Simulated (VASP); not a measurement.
The system is HgTe.

```
Hg Te
1.0
     3.79034    0.00000    0.00000
     0.00000    3.79034    0.00000
     0.00000    0.00000    3.79034
Hg Te
1 1
Direct
  0.00000 0.00000 0.00000
  0.50000 0.50000 0.50000
```

Base run:

| Property | Result |
| --- | --- |
| Program | VASP 6.6.1 |
| Functional | r2SCAN |
| Potentials or basis | VASP PAW PBE potentials, release 64 (Hg, Te) |
| Cutoff | 550 eV |
| k mesh | 6 × 6 × 6 |
| Occupations | fermi-dirac, width 0.02 eV |
| Spin | no spin polarisation |

Its results: band gap on the k mesh zero (bands 9 and 10 overlap by 1.85 eV); pressure 0.1 GPa.

**Question.** The run is repeated on the same cell with these changes: functional from r2SCAN to PBE; cutoff from 550 eV to 500 eV. What comes out?

**Answer.** Band gap on the k mesh zero (bands 9 and 10 overlap by 1.80 eV); pressure 0.7 GPa.

Caveats: the structure was generated, so it needn't be the stable form of HgTe; spin-orbit coupling is left out, which moves the levels of the heavy elements; the PAW data sets were made with another functional, which shifts forces and pressure a little (at least some runs).

Wall times with 2 atoms in the input: PBE single point, 21 s; r2SCAN single point, 76 s. They ran on one MPI rank of Intel Xeon (Emerald Rapids). Launch command: `mpirun -np 1 vasp_std > vasp.out`. This isn't a like-for-like benchmark. The hosts were shared with other jobs, which can slow a run.
